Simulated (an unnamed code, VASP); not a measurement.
# One calculation of PbSe, two programs

Contents of INCAR:

```
PREC     = Accurate       # precision mode
ENCUT    = 500            # plane-wave cutoff, eV
EDIFF    = 1E-6           # SCF threshold, eV
ISMEAR   = 0              # smearing method
SIGMA    = 0.1            # smearing width, eV
LREAL    = False          # projectors in reciprocal space
LASPH    = True           # aspherical terms in the spheres
NELM     = 120            # most SCF steps
ALGO     = Normal         # electronic algorithm
ISIF     = 2              # what is computed and relaxed
LWAVE    = False          # write WAVECAR
LCHARG   = True           # write CHGCAR
GGA      = PS             # functional
LELF     = True           # ELF
LVHAR    = True         
NBANDS   = 28             # bands
GGA_COMPAT= False
```

KPOINTS

```
regular mesh
0
Gamma
  6 6 4
```

Contents of POSCAR:

```
PbSe
1.0
    2.0695579035     -5.9613547025      0.0000000000
    2.0695579035      5.9613547025      0.0000000000
    0.0000000000      0.0000000000      4.2579345648
Pb Se
2 2
Direct
    0.8694366500      0.1305633500      0.7500000000
    0.1305633500      0.8694366500      0.2500000000
    0.6452029100      0.3547970900      0.7500000000
    0.3547970900      0.6452029100      0.2500000000
```

Input for the unnamed code:

```yaml
crystal:
  lattice:
    - [2.0695579035, -5.9613547025, 0.0]
    - [2.0695579035, 5.9613547025, 0.0]
    - [0.0, 0.0, 4.2579345648]
  atoms:
    - { symbol: Pb, position: [0.86943665, 0.13056335, 0.75] }
    - { symbol: Pb, position: [0.13056335, 0.86943665, 0.25] }
    - { symbol: Se, position: [0.64520291, 0.35479709, 0.75] }
    - { symbol: Se, position: [0.35479709, 0.64520291, 0.25] }
basis:
  ecutwfc: 420
kpoints:
  mp_grid: { grid: [6, 6, 4] }
hamiltonian:
  xc: pbesol
scf:
  occupations: { method: gaussian, width: 0.1 }
output:
  forces: true
  stress: true
  eigenvalues: true
```

Alike in both runs: task single point; functional PBEsol; k mesh 6 × 6 × 4; occupations gaussian, width 0.1 eV; no spin polarisation.

|  | VASP | unnamed code |
| --- | --- | --- |
| version | VASP 6.6.1 | unnamed code |
| potentials or method | VASP PAW PBE potentials, release 64 (Pb_d, Se) | scalar-relativistic, plane waves, PAW |
| plane-wave cutoff (eV) | 500 | 420 |
| valence electrons in the cell | 40 | 60 |

```csv
,VASP,unnamed code,unnamed code less VASP
gap on the k mesh at the Fermi level (eV),0.83,0.83,0.000
least direct gap on the mesh (eV),1.23,1.23,+0.004
pressure (GPa),5.6,5.6,-0.06
"traceless stress, the component that is largest in VASP (GPa)",0.67,0.64,-0.035
rms of the force components (eV/Å),0.493,0.484,-0.0084
```

VASP's potentials were made for PBE, not for PBEsol. Atom by atom the forces differ by 0.008 eV/Å (rms over components). With one functional, cell and mesh, what is left measures potentials, basis and numerics. VASP's potentials hold 40 valence electrons a cell and the unnamed code's 60, so a difference there can come from the potentials and not from the codes.

Spin-orbit coupling is off throughout.
